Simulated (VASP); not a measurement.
# CaBr in VASP: further runs, part 2 of 2

VASP 6.6.1.

## (4) Single point, PBE

File INCAR:

```
PREC = Accurate
ENCUT = 500
EDIFF = 1E-6
ISMEAR = 0
SIGMA = 0.1
LREAL = False
LASPH = True
NELM = 120
ALGO = Normal
ISIF = 2
LWAVE = False
LCHARG = False
GGA = PE
NBANDS = 16
GGA_COMPAT = False
```

File KPOINTS:

```
regular mesh
0
Gamma
  3 3 1
```

File POSCAR:

```
CaBr
1.0
    3.9170223818      0.0000000000      0.0000000000
   -1.9585111909      3.3922408898      0.0000000000
    0.0000000000      0.0000000000      4.3410340000
Ca Br
1 1
Direct
    0.0070613139     -0.0021146018     -0.0019244841
    0.3277372221      0.6675337828      0.5073396146
```

Potentials or basis: VASP PAW PBE potentials, release 64 (Ca_sv, Br).

The run is started by

```sh
$ cat potpaw_PBE.64/Ca_sv/POTCAR potpaw_PBE.64/Br/POTCAR > POTCAR
$ mpirun -np 1 vasp_std > vasp.out
```

OUTCAR:

```text
PREC = Accurate
   ENCUT = 500
   EDIFF = 1E-6
   ISMEAR = 0
   LREAL = False
   LASPH = True
   NELM = 120
   ISIF = 2
   GGA = PE

 ion  position               nearest neighbor table
   1  0.007  0.998  0.998-
   2  0.328  0.668  0.507-

  LATTYP: Found a hexagonal cell.
 ALAT       =     3.9170223818
 C/A-ratio  =     1.1082484543

  Lattice vectors:

 A1 = (   3.9170223818,   0.0000000000,   0.0000000000)
 A2 = (  -1.9585111909,   3.3922408898,   0.0000000000)
 A3 = (   0.0000000000,   0.0000000000,   4.3410340000)

Analysis of symmetry for initial positions (statically):
=====================================================================
 Subroutine PRICEL returns:
 Original cell was already a primitive cell.

 Routine SETGRP: Setting up the symmetry group for a
 hexagonal supercell.

 Subroutine GETGRP returns: Found  1 space group operations
 (whereof  1 operations were pure point group operations)
 out of a pool of 24 trial point group operations.

The static configuration has the point symmetry C_1 .

Analysis of symmetry for dynamics (positions and initial velocities):
[... 139 lines left out ...]

 E-fermi :   4.3191     XC(G=0):  -8.7850

 val. band max:        4.3122596028   @ k =   0.3333   0.0000   0.0000
 cond. band min:       5.2232022924   @ k =   0.0000   0.0000   0.0000
 fundamental gap:      0.9109426896
 Fermi energy:         4.3190920742

 k-point     1 :       0.0000    0.0000    0.0000
  band No.  band energies     occupation
      1     -37.8507      2.00000
      2     -18.8419      2.00000
      3     -18.8340      2.00000
      4     -18.8290      2.00000
      5     -12.7080      2.00000
      6      -0.6786      2.00000
[... 72 lines left out ...]
      3     -18.9091      2.00000
      4     -18.8195      2.00000
      5     -12.2800      2.00000
      6      -1.5514      2.00000
[... 8 lines left out ...]
     15       9.9110      0.00000
     16      10.3901      0.00000

------------------------ aborting loop because EDIFF is reached ----------------------------------------

  FORCE on cell =-STRESS in cart. coord.  units (eV):
  Direction    XX          YY          ZZ          XY          YZ          ZX
  --------------------------------------------------------------------------------------
  -------------------------------------------------------------------------------------
  Total       -0.2440009     -0.2311316      3.5195280      0.0557661      0.0033657     -0.0148775
  in kB       -6.7774476     -6.4199846     97.7595238      1.5489765      0.0934864     -0.4132422
  external PRESSURE =      28.1873639 kB  Pullay stress =       0.0000000 kB

 VOLUME and BASIS-vectors are now :
 -----------------------------------------------------------------------------
  energy-cutoff  :      500.00
  volume of cell :       57.68
      direct lattice vectors                 reciprocal lattice vectors
     3.917022382  0.000000000  0.000000000     0.255295963  0.147395193  0.000000000
    -1.958511191  3.392240890  0.000000000     0.000000000  0.294790386  0.000000000
     0.000000000  0.000000000  4.341034000     0.000000000  0.000000000  0.230359864

 POSITION                                       TOTAL-FORCE (eV/Angst)
 -----------------------------------------------------------------------------------
     -1.92671      3.38507      4.33268         0.008691     -0.005385      0.086850
     -0.02362      2.26444      2.20238        -0.008691      0.005385     -0.086850
 -----------------------------------------------------------------------------------
    total drift:                                0.000060     -0.000041      0.000105

  FREE ENERGIE OF THE ION-ELECTRON SYSTEM (eV)
  ---------------------------------------------------
  free  energy   TOTEN  =        -5.6520527773 eV

  energy  without entropy=       -5.6155331897  energy(sigma->0) =       -5.63379298
```

OSZICAR:

```text
N       E                     dE             d eps       ncg     rms          rms(c)
DAV:   1     0.123534610856E+03    0.12353E+03   -0.74718E+03   160   0.905E+02
DAV:   2     0.366118222829E+00   -0.12317E+03   -0.11780E+03   200   0.244E+02
DAV:   3    -0.539241813199E+01   -0.57585E+01   -0.56990E+01   192   0.508E+01
DAV:   4    -0.569232211530E+01   -0.29990E+00   -0.29962E+00   248   0.928E+00
DAV:   5    -0.569454704132E+01   -0.22249E-02   -0.22247E-02   208   0.991E-01    0.652E+00
DAV:   6    -0.565247822851E+01    0.42069E-01   -0.70833E-02   200   0.186E+00    0.390E+00
DAV:   7    -0.565245889688E+01    0.19332E-04   -0.88292E-02   208   0.222E+00    0.305E-01
DAV:   8    -0.565187881561E+01    0.58008E-03   -0.63439E-03   200   0.601E-01    0.833E-02
DAV:   9    -0.565203867220E+01   -0.15986E-03   -0.25707E-04   216   0.119E-01    0.197E-02
DAV:  10    -0.565204853269E+01   -0.98605E-05   -0.31566E-05   184   0.401E-02    0.107E-02
DAV:  11    -0.565205318313E+01   -0.46504E-05   -0.54642E-06   208   0.164E-02    0.759E-03
DAV:  12    -0.565205277735E+01    0.40579E-06   -0.26334E-07   136   0.383E-03
   1 F= -.56520528E+01 E0= -.56337930E+01  d E =-.365196E-01
```

stdout:

```text
POSCAR found type information on POSCAR CaBr
 POSCAR found :  2 types and       2 ions
 scaLAPACK will be used
 LDA part: xc-table for (Slater+PW92), standard interpolation
 POSCAR, INCAR and KPOINTS ok, starting setup
 FFT: planning ... GRIDC
 FFT: planning ... GRID_SOFT
 FFT: planning ... GRID
 WAVECAR not read
 entering main loop
```

Run time: 3.7 s. Hardware: 1 thread of AMD EPYC 9R45 (Zen 5), shared host; peak memory 0.13 GiB.

What came out:

```yaml
Free_energy: -5.6521 eV
Pressure: 2.8 GPa
Largest_force: 0.087 eV/Å
Band_gap_on_the_k_mesh: zero (an odd number of electrons rules out a gap without spin polarisation)
```

Forces on the atoms (eV/Å):
```
Ca   0.009 -0.005  0.087
Br  -0.009  0.005 -0.087
```

Levels at points of the mesh, in eV from the Fermi level:
| k point | band 6 | band 7 | band 8 | band 9 | band 10 | band 11 | band 12 | band 13 |
| --- | --- | --- | --- | --- | --- | --- | --- | --- |
| (0.00, 0.00, 0.00) | -5.00 | -4.06 | -4.04 | -1.54 | 0.90 | 2.49 | 2.57 | 3.07 |

Caveat: the k points lie up to 1.45 Å⁻¹ apart, too coarse for converged energies and pressures of a metal; an odd number of electrons without spin polarisation forces a metal; a magnetic or distorted state may lie lower.

## (5) Summary

```tsv
level	potentials or basis	cell	smearing	gap on the mesh (eV)	pressure (GPa)
RPBE	VASP PAW PBE potentials, release 64 (Ca_sv, Br)	as given, atomic positions A	methfessel-paxton 0.1 eV	none	4.5
LDA	VASP PAW LDA potentials, release 64 (Ca_sv, Br)	as given, atomic positions A	methfessel-paxton 0.31 eV	none	-0.7
PBE	VASP PAW PBE potentials, release 64 (Ca_sv, Br)	as given, atomic positions B	gaussian 0.1 eV	none	2.8
```

Alike in all rows: task single point; no spin polarisation; k mesh 3 × 3 × 1; cutoff (eV) 500.

Caveats: all runs use coarse meshes; an odd number of electrons without spin polarisation forces a metal; a magnetic or distorted state may lie lower; the PAW data sets were made with another functional, which shifts forces and pressure a little (at least some runs); so wide a smearing shifts energies and pressures (at least some runs).

Total energies depend on the potentials used, so only differences within one code and one set of settings carry meaning.
